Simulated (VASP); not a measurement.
# O3F2 (Pn-3m) in VASP: a series of runs

Runs on O3F2. Level: PBE. Tasks: single point.

All numbers are computed with VASP 6.6.1; they aren't measurements. Logs are shortened: lines on timing, memory, paths and dates and some standing lists are left out, and cuts for length are marked.

### Step 1. The cell of the first run

Symmetry: Pn-3m, No. 224, cubic system. Conventional cell: a = 4.829 Å, b = 4.829 Å, c = 4.829 Å, α = 90.00°, β = 90.00°, γ = 90.00°. F (site symmetry -3m) has 6 O at 2.09 Å within 2.8 Å. O (site symmetry -42m) has 4 F at 2.09 Å and 4 O at 2.41 Å within 2.8 Å.

### Step 2. Single point, PBE

INCAR reads:

```
SYSTEM = O3F2
ALGO = Normal
EDIFF = 1E-7
ENCUT = 520
GGA = PE
ISIF = 2
ISMEAR = -1
LASPH = .True.
LCHARG = .False.
LREAL = .False.
LWAVE = .False.
NBANDS = 43
NELM = 100
PREC = Accurate
SIGMA = 0.06122561905347299
```

KPOINTS reads:

```
k-points
0
Gamma
  12 12 12
  0 0 0
```

POSCAR reads:

```
O3F2
1.0
    4.8294061215      0.0000000000      0.0000000000
    0.0000000000      4.8294061215      0.0000000000
    0.0000000000      0.0000000000      4.8294061215
F O
4 6
Direct
    0.2500000000      0.2500000000      0.2500000000
    0.7500000000      0.7500000000      0.2500000000
    0.7500000000      0.2500000000      0.7500000000
    0.2500000000      0.7500000000      0.7500000000
    0.5000000000      0.0000000000      0.0000000000
    0.0000000000      0.5000000000      0.0000000000
    0.0000000000      0.0000000000      0.5000000000
    0.5000000000      0.5000000000      0.0000000000
    0.5000000000      0.0000000000      0.5000000000
    0.0000000000      0.5000000000      0.5000000000
```

Potentials or basis: VASP PAW PBE potentials, release 64 (F, O).

Command:

```bash
$ cat potpaw_PBE.64/F/POTCAR potpaw_PBE.64/O/POTCAR > POTCAR
$ mpirun -np 1 vasp_std > vasp.out
```

OUTCAR:

```text
SYSTEM = O3F2
   EDIFF = 1E-7
   ENCUT = 520
   GGA = PE
   ISIF = 2
   ISMEAR = -1
   LASPH = .True.
   LREAL = .False.
   NELM = 100
   PREC = Accurate

 ion  position               nearest neighbor table
   1  0.250  0.250  0.250-
   2  0.750  0.750  0.250-
   3  0.750  0.250  0.750-
   4  0.250  0.750  0.750-
   5  0.500  0.000  0.000-
   6  0.000  0.500  0.000-
   7  0.000  0.000  0.500-
   8  0.500  0.500  0.000-
   9  0.500  0.000  0.500-
  10  0.000  0.500  0.500-

  LATTYP: Found a simple cubic cell.
 ALAT       =     4.8294061215

  Lattice vectors:

 A1 = (   4.8294061215,   0.0000000000,   0.0000000000)
 A2 = (   0.0000000000,   4.8294061215,   0.0000000000)
 A3 = (   0.0000000000,   0.0000000000,   4.8294061215)

Analysis of symmetry for initial positions (statically):
=====================================================================
 Subroutine PRICEL returns:
 Original cell was already a primitive cell.

 Routine SETGRP: Setting up the symmetry group for a
 simple cubic supercell.

 Subroutine GETGRP returns: Found 48 space group operations
 (whereof 24 operations were pure point group operations)
 out of a pool of 48 trial point group operations.

The static configuration has the point symmetry T_d .
 The point group associated with its full space group is O_h .

Analysis of symmetry for dynamics (positions and initial velocities):
=====================================================================
 Subroutine PRICEL returns:
 Original cell was already a primitive cell.

 Routine SETGRP: Setting up the symmetry group for a
 simple cubic supercell.

 Subroutine GETGRP returns: Found 48 space group operations
 (whereof 24 operations were pure point group operations)
 out of a pool of 48 trial point group operations.

The dynamic configuration has the point symmetry T_d .
 The point group associated with its full space group is O_h .

 Subroutine INISYM returns: Found 48 space group operations
 (whereof 24 operations are pure point group operations),
 and found     1 'primitive' translations

----------------------------------------------------------------------------------------

[... 112 lines left out ...]
   IBRION =     -1    ionic relax: 0-MD 1-quasi-New 2-CG
   NFREE  =      0    steps in history (QN), initial steepest desc. (CG)
   ISIF   =      2    stress and relaxation
   ISYM   =      2    0-nonsym 1-usesym 2-fastsym
   POTIM  = 0.5000    time-step for ionic-motion
   TEBEG  =    0.0;   TEEND  =   0.0 temperature during run
   PSTRESS=    0.0 pullay stress
   NELECT =      64.0000    total number of electrons
   NUPDOWN=      -1.0000    fix difference up-down
   EMIN   =  10.00;   EMAX   =-10.00  energy-range for DOS
   EFERMI =   0.00;   METHOD = LEGACY
   ISMEAR =    -1;   SIGMA  =   0.06  broadening in eV -4-tet -1-fermi 0-gaus
   EFERMI_NEDOS =   21; number of points for ismear=-14 and -15
   IALGO  =     38    algorithm
   IMIX   =      4    mixing-type and parameters
     AMIX     =   0.40;   BMIX     =  1.00
     AMIX_MAG =   1.60;   BMIX_MAG =  1.00
  volume/ion in A,a.u.               =      11.26        76.01
  Fermi-wavevector in a.u.,A,eV,Ry     =   1.355942  2.562359 25.015380  1.838579
  Thomas-Fermi vector in A             =   2.482987
   LORBIT       =      0    0 simple, 1 ext, 2 COOP (PROOUT), +10 PAW based schemes
   GGA     = PE    functional components
   LHFCALC =     F    Hartree Fock is set to
   AEXX    =    0.0000 exact exchange contribution
   IVDW    =     0    specifies the selected vdW correction
   LEPSILON=     F    determine dielectric tensor
   LRPA    =     F    only Hartree local field effects (RPA)
 non-spin polarized calculation
  energy-cutoff  :      520.00
  volume of cell :      112.64
 maximum number of plane-waves:      3068
 NGX is ok and might be reduce to    36

 number of electron      63.9999915 magnetization

 Free energy of the ion-electron system (eV)
  ---------------------------------------------------
  ext. energy  EPLUGINS =         0.00000000
  ---------------------------------------------------
  free energy    TOTEN  =       -17.41989494 eV

  energy without entropy =      -17.24678790  energy(sigma->0) =      -17.33334142

 E-fermi :  -1.5089     XC(G=0):  -9.5974

 val. band max:       -1.5108954964   @ k =   0.4167   0.0833   0.0000
 cond. band min:      -1.5088668741   @ k =   0.0833   0.0833   0.0000
 fundamental gap:      0.0020286223
 Fermi energy:        -1.5089335244

 k-point     1 :       0.0000    0.0000    0.0000
  band No.  band energies     occupation
      1     -24.4207      2.00000
      2     -23.7224      2.00000
      3     -23.7224      2.00000
      4     -23.7224      2.00000
      5     -18.8074      2.00000
      6     -18.8074      2.00000
[... 1093 lines left out ...]
     42      10.8353      0.00000
     43      12.2276      0.00000

 [... further k-points ...]

------------------------ aborting loop because EDIFF is reached ----------------------------------------

  FORCE on cell =-STRESS in cart. coord.  units (eV):
  Direction    XX          YY          ZZ          XY          YZ          ZX
  --------------------------------------------------------------------------------------
  -------------------------------------------------------------------------------------
  Total       -0.3199154     -0.3199154     -0.3199154      0.0000000     -0.0000000      0.0000000
  in kB       -4.5505562     -4.5505562     -4.5505562      0.0000000     -0.0000000      0.0000000
  external PRESSURE =      -4.5505562 kB  Pullay stress =       0.0000000 kB

 VOLUME and BASIS-vectors are now :
 -----------------------------------------------------------------------------
  energy-cutoff  :      520.00
  volume of cell :      112.64
      direct lattice vectors                 reciprocal lattice vectors
     4.829406121  0.000000000  0.000000000     0.207064797  0.000000000  0.000000000
     0.000000000  4.829406121  0.000000000     0.000000000  0.207064797  0.000000000
     0.000000000  0.000000000  4.829406121     0.000000000  0.000000000  0.207064797

 POSITION                                       TOTAL-FORCE (eV/Angst)
 -----------------------------------------------------------------------------------
      1.20735      1.20735      1.20735        -0.000000     -0.000000     -0.000000
      3.62205      3.62205      1.20735         0.000000     -0.000000      0.000000
      3.62205      1.20735      3.62205         0.000000     -0.000000     -0.000000
      1.20735      3.62205      3.62205        -0.000000     -0.000000      0.000000
      2.41470      0.00000      0.00000         0.000000      0.000000      0.000000
      0.00000      2.41470      0.00000         0.000000      0.000000      0.000000
      0.00000      0.00000      2.41470         0.000000      0.000000      0.000000
      2.41470      2.41470      0.00000        -0.000000     -0.000000      0.000000
      2.41470      0.00000      2.41470        -0.000000      0.000000     -0.000000
      0.00000      2.41470      2.41470        -0.000000      0.000000     -0.000000
 -----------------------------------------------------------------------------------
    total drift:                               -0.000000      0.000000     -0.000000

  FREE ENERGIE OF THE ION-ELECTRON SYSTEM (eV)
  ---------------------------------------------------
  free  energy   TOTEN  =       -17.4198949379 eV

  energy  without entropy=      -17.2467879045  energy(sigma->0) =      -17.33334142
```

Wall time 3.8 min (1 thread of Intel Xeon Platinum 8488C (Sapphire Rapids), shared host); peak memory 0.38 GiB.

Results:

- Free energy: -17.4199 eV
- Pressure: -0.5 GPa
- Band gap on the k mesh: zero (bands 32 and 33 overlap by 0.33 eV)

### Step 3. Single point, PBE

INCAR reads:

```
  PREC = Accurate
  ENCUT = 520
  EDIFF = 1E-6
  ISMEAR = -1
  SIGMA = 0.06122561905347299
  LREAL = F
  LASPH = T
  NELM = 60
  ALGO = Normal
  ISIF = 2
  LWAVE = F
  LCHARG = F
  GGA = PE
  NBANDS = 43
```

KPOINTS reads:

```
Automatic mesh
0
Gamma
  12 12 12
```

POSCAR is that of step 2.

Potentials or basis: VASP PAW PBE potentials, release 64 (F, O).

Command:

```bash
$ cat potpaw_PBE.64/F/POTCAR potpaw_PBE.64/O/POTCAR > POTCAR
$ mpirun -np 1 vasp_std > vasp.out
```

OUTCAR:

```text
PREC = Accurate
   ENCUT = 520
   EDIFF = 1E-6
   ISMEAR = -1
   LREAL = F
   LASPH = T
   NELM = 60
   ISIF = 2
   GGA = PE

 ion  position               nearest neighbor table
   1  0.250  0.250  0.250-
   2  0.750  0.750  0.250-
   3  0.750  0.250  0.750-
   4  0.250  0.750  0.750-
   5  0.500  0.000  0.000-
   6  0.000  0.500  0.000-
   7  0.000  0.000  0.500-
   8  0.500  0.500  0.000-
   9  0.500  0.000  0.500-
  10  0.000  0.500  0.500-

  LATTYP: Found a simple cubic cell.
 ALAT       =     4.8294061215

  Lattice vectors:

 A1 = (   4.8294061215,   0.0000000000,   0.0000000000)
 A2 = (   0.0000000000,   4.8294061215,   0.0000000000)
 A3 = (   0.0000000000,   0.0000000000,   4.8294061215)

Analysis of symmetry for initial positions (statically):
=====================================================================
 Subroutine PRICEL returns:
 Original cell was already a primitive cell.

 Routine SETGRP: Setting up the symmetry group for a
 simple cubic supercell.

 Subroutine GETGRP returns: Found 48 space group operations
 (whereof 24 operations were pure point group operations)
 out of a pool of 48 trial point group operations.

The static configuration has the point symmetry T_d .
 The point group associated with its full space group is O_h .

Analysis of symmetry for dynamics (positions and initial velocities):
=====================================================================
 Subroutine PRICEL returns:
 Original cell was already a primitive cell.

 Routine SETGRP: Setting up the symmetry group for a
 simple cubic supercell.

 Subroutine GETGRP returns: Found 48 space group operations
 (whereof 24 operations were pure point group operations)
 out of a pool of 48 trial point group operations.

The dynamic configuration has the point symmetry T_d .
 The point group associated with its full space group is O_h .

 Subroutine INISYM returns: Found 48 space group operations
 (whereof 24 operations are pure point group operations),
 and found     1 'primitive' translations

----------------------------------------------------------------------------------------

                                     Primitive cell

  volume of cell :     112.6370

  direct lattice vectors                    reciprocal lattice vectors
     4.829406121  0.000000000  0.000000000     0.207064797  0.000000000  0.000000000
     0.000000000  4.829406121  0.000000000     0.000000000  0.207064797  0.000000000
     0.000000000  0.000000000  4.829406121     0.000000000  0.000000000  0.207064797

  length of vectors
     4.829406121  4.829406121  4.829406121     0.207064797  0.207064797  0.207064797

  position of ions in fractional coordinates (direct lattice)
     0.250000000  0.250000000  0.250000000
     0.750000000  0.750000000  0.250000000
     0.750000000  0.250000000  0.750000000
     0.250000000  0.750000000  0.750000000
     0.500000000  0.000000000  0.000000000
     0.000000000  0.500000000  0.000000000
[... 35 lines left out ...]

  Shift w.r.t. Gamma in fractional coordinates (k-lattice)
     0.000000000  0.000000000  0.000000000

 Subroutine IBZKPT returns following result:
 ===========================================

 Found     84 irreducible k-points:

 Following reciprocal coordinates:
            Coordinates               Weight
  0.000000  0.000000  0.000000      1.000000
  0.083333  0.000000  0.000000      6.000000
  0.166667  0.000000  0.000000      6.000000
  0.250000  0.000000  0.000000      6.000000
  0.333333  0.000000  0.000000      6.000000
  0.416667  0.000000  0.000000      6.000000
[... 16 lines left out ...]
  0.333333  0.333333  0.000000     12.000000
  0.416667  0.333333  0.000000     24.000000
 [... further k-points ...]
   k-points           NKPTS =     84   k-points in BZ     NKDIM =     84   number of bands    NBANDS=     43
   number of dos      NEDOS =    301   number of ions     NIONS =     10
   total plane-waves  NPLWV =  46656
   dimension x,y,z NGX =    36 NGY =   36 NGZ =   36
   dimension x,y,z NGXF=    72 NGYF=   72 NGZF=   72
   ions per type =               4   6
   NGX,Y,Z   is equivalent  to a cutoff of  12.39, 12.39, 12.39 a.u.
   NGXF,Y,Z  is equivalent  to a cutoff of  24.79, 24.79, 24.79 a.u.
 SYSTEM =  unknown system
   PREC   = accura    normal or accurate (medium, high low for compatibility)
   ISTART =      0    job   : 0-new  1-cont  2-samecut
   ICHARG =      2    charge: 1-file 2-atom 10-const
   ISPIN  =      1    spin polarized calculation?
   LNONCOLLINEAR =      F non collinear calculations
   LSORBIT =      F    spin-orbit coupling
   LASPH  =      T    aspherical Exc in radial PAW
   ENCUT  =  520.0 eV  38.22 Ry    6.18 a.u.   8.98  8.98  8.98*2*pi/ulx,y,z
   NELM   =     60;   NELMIN=  2; NELMDL= -5     # of ELM steps
   EDIFF  = 0.1E-05   stopping-criterion for ELM
   LREAL  =      F    real-space projection
[... 7 lines left out ...]
   TEBEG  =    0.0;   TEEND  =   0.0 temperature during run
   PSTRESS=    0.0 pullay stress
   NELECT =      64.0000    total number of electrons
   NUPDOWN=      -1.0000    fix difference up-down
   EMIN   =  10.00;   EMAX   =-10.00  energy-range for DOS
   EFERMI =   0.00;   METHOD = LEGACY
   ISMEAR =    -1;   SIGMA  =   0.06  broadening in eV -4-tet -1-fermi 0-gaus
   EFERMI_NEDOS =   21; number of points for ismear=-14 and -15
   IALGO  =     38    algorithm
   IMIX   =      4    mixing-type and parameters
     AMIX     =   0.40;   BMIX     =  1.00
     AMIX_MAG =   1.60;   BMIX_MAG =  1.00
  volume/ion in A,a.u.               =      11.26        76.01
  Fermi-wavevector in a.u.,A,eV,Ry     =   1.355942  2.562359 25.015380  1.838579
  Thomas-Fermi vector in A             =   2.482987
   LORBIT       =      0    0 simple, 1 ext, 2 COOP (PROOUT), +10 PAW based schemes
   GGA     = PE    functional components
   LHFCALC =     F    Hartree Fock is set to
   AEXX    =    0.0000 exact exchange contribution
   IVDW    =     0    specifies the selected vdW correction
   LEPSILON=     F    determine dielectric tensor
   LRPA    =     F    only Hartree local field effects (RPA)
 non-spin polarized calculation
  energy-cutoff  :      520.00
  volume of cell :      112.64
 maximum number of plane-waves:      3068
 NGX is ok and might be reduce to    36

 number of electron      63.9999915 magnetization

 Free energy of the ion-electron system (eV)
  ---------------------------------------------------
  ext. energy  EPLUGINS =         0.00000000
  ---------------------------------------------------
  free energy    TOTEN  =       -17.41989541 eV

  energy without entropy =      -17.24678773  energy(sigma->0) =      -17.33334157

 E-fermi :  -1.5090     XC(G=0):  -9.5975

 val. band max:       -1.5109291396   @ k =   0.4167   0.0833   0.0000
 cond. band min:      -1.5088981326   @ k =   0.0833   0.0833   0.0000
 fundamental gap:      0.0020310070
 Fermi energy:        -1.5089688997

 k-point     1 :       0.0000    0.0000    0.0000
  band No.  band energies     occupation
      1     -24.4207      2.00000
      2     -23.7224      2.00000
      3     -23.7224      2.00000
      4     -23.7224      2.00000
      5     -18.8074      2.00000
      6     -18.8074      2.00000
[... 1093 lines left out ...]
     42      10.8352      0.00000
     43      12.2275      0.00000

 [... further k-points ...]

------------------------ aborting loop because EDIFF is reached ----------------------------------------

  FORCE on cell =-STRESS in cart. coord.  units (eV):
  Direction    XX          YY          ZZ          XY          YZ          ZX
  --------------------------------------------------------------------------------------
  -------------------------------------------------------------------------------------
  Total       -0.3186938     -0.3186938     -0.3186938      0.0000000      0.0000000      0.0000000
  in kB       -4.5331804     -4.5331804     -4.5331804      0.0000000      0.0000000      0.0000000
  external PRESSURE =      -4.5331804 kB  Pullay stress =       0.0000000 kB

 VOLUME and BASIS-vectors are now :
 -----------------------------------------------------------------------------
  energy-cutoff  :      520.00
  volume of cell :      112.64
      direct lattice vectors                 reciprocal lattice vectors
     4.829406121  0.000000000  0.000000000     0.207064797  0.000000000  0.000000000
     0.000000000  4.829406121  0.000000000     0.000000000  0.207064797  0.000000000
     0.000000000  0.000000000  4.829406121     0.000000000  0.000000000  0.207064797

 POSITION                                       TOTAL-FORCE (eV/Angst)
 -----------------------------------------------------------------------------------
      1.20735      1.20735      1.20735        -0.000000      0.000000     -0.000000
      3.62205      3.62205      1.20735         0.000000      0.000000     -0.000000
      3.62205      1.20735      3.62205        -0.000000      0.000000     -0.000000
      1.20735      3.62205      3.62205        -0.000000     -0.000000      0.000000
      2.41470      0.00000      0.00000         0.000000     -0.000000      0.000000
      0.00000      2.41470      0.00000         0.000000     -0.000000     -0.000000
      0.00000      0.00000      2.41470         0.000000     -0.000000      0.000000
      2.41470      2.41470      0.00000         0.000000     -0.000000      0.000000
      2.41470      0.00000      2.41470         0.000000     -0.000000      0.000000
      0.00000      2.41470      2.41470         0.000000     -0.000000     -0.000000
 -----------------------------------------------------------------------------------
    total drift:                               -0.000000      0.000000     -0.000000

  FREE ENERGIE OF THE ION-ELECTRON SYSTEM (eV)
  ---------------------------------------------------
  free  energy   TOTEN  =       -17.4198954055 eV

  energy  without entropy=      -17.2467877299  energy(sigma->0) =      -17.33334157
```

Wall time 3.6 min (1 thread of Intel Xeon Platinum 8488C (Sapphire Rapids), shared host); peak memory 0.38 GiB.

What came out:

* Free energy: -17.4199 eV
* Pressure: -0.5 GPa
* Band gap on the k mesh: zero (bands 32 and 33 overlap by 0.33 eV)

(Part 1 of 2 ends here.)
